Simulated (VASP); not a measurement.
A run of VASP 6.6.1 is set up as follows.

File INCAR:

```
SYSTEM = C
PREC = Accurate
ENCUT = 520
EDIFF = 1E-6
ISMEAR = 0
SIGMA = 0.05
LREAL = .False.
LASPH = .True.
NELM = 60
ALGO = Normal
ISIF = 2
LWAVE = .False.
LCHARG = .True.
GGA = PE
IVDW = 12
LELF = .True.
LVHAR = .True.
NBANDS = 11
```

Contents of KPOINTS:

```
regular mesh
0
Gamma
  15 15 15
  0 0 0
```

Contents of POSCAR:

```
C
1.0
    1.2324984681      0.7115833223      3.3613878357
   -1.2324984681      0.7115833223      3.3613878357
    0.0000000000     -1.4231666447      3.3613878357
C
2
Direct
    0.1572527731      0.1572527731      0.1994122772
    0.8427472269      0.8427472269      0.8005877228
```

Potentials or basis: VASP PAW PBE potentials, release 64 (C).

Command:

```console
$ cat potpaw_PBE.64/C/POTCAR > POTCAR
$ mpirun -np 1 vasp_std > vasp.out
```

Q: What does it give for the largest force?

A: 7.429 eV/Å.

Q: Predict the pressure.

A: 7.2 GPa.

Q: Predict the dispersion energy per atom.

A: -0.156 eV.

Stress tensor (GPa, compression positive):
```
-3.33  0.00  0.00
 0.00 26.08  6.21
 0.00  6.21 -1.09
```

Caveat: the cell differs from its parent crystal (atoms displaced along several vibrational modes); the stress differs along the axes, from -3 to 26 GPa; forces of over 1 eV/Å act on the atoms, so gaps and moduli don't describe the material at rest.

The PBE+D3(BJ) single point behind this (2 atoms in its input) needed 1.7 min (wall time) on one MPI rank of Intel Xeon 6975P-C (Granite Rapids). The host was shared with other jobs, which can slow a run.
